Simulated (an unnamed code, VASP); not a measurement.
# BAs in VASP and in the unnamed code

```xyz
2
Lattice="0.0000 2.3885 2.3885 2.3885 0.0000 2.3885 2.3885 2.3885 0.0000" Properties=species:S:1:pos:R:3 pbc="T T T"
As    3.5827    3.5827    3.5827
B     0.0000    0.0000    0.0000
```

Alike in both runs: task single point; functional HSE06; k mesh 4 × 4 × 4; occupations fermi-dirac, width 0.05 eV; non-collinear spin, spin-orbit coupling.

```csv
,VASP,unnamed code
version,VASP 6.6.1,unnamed code
potentials or method,"VASP PAW PBE potentials, release 64 (As, B)",unnamed-code PAW
plane-wave cutoff (eV),520,420
valence electrons in the cell,8,18
```

VASP gave:

```
pressure (GPa) : 0.0
```

Q: Which values does the unnamed code return?

A: Pressure (GPa): 0.2.

The functional is the same, so the differences come from potentials, cutoffs and numerics. VASP's potentials hold 8 valence electrons a cell and the unnamed code's 18, so a difference there can come from the potentials and not from the codes.

The k mesh is coarse, so the values compare programs but aren't converged.

Run times:

|  | VASP | unnamed code |
| --- | --- | --- |
| wall time | not given | 32 s |
| run on | 1 core | 2 threads |
| processor | Intel Xeon Platinum 8259CL (Skylake/Cascade Lake) | Arm Neoverse V1 |
| launch command | `mpirun -np 1 vasp_ncl > vasp.out` | `dft run input.yaml --threads 2 --pin off --max-ram 5632MiB --backend cpu --events-out ev --progress --plain --runs-dir out` |

Each time is that of a single run on a shared host, so it is rough. A run may also have computed things that aren't shown. The unnamed code was a development build.
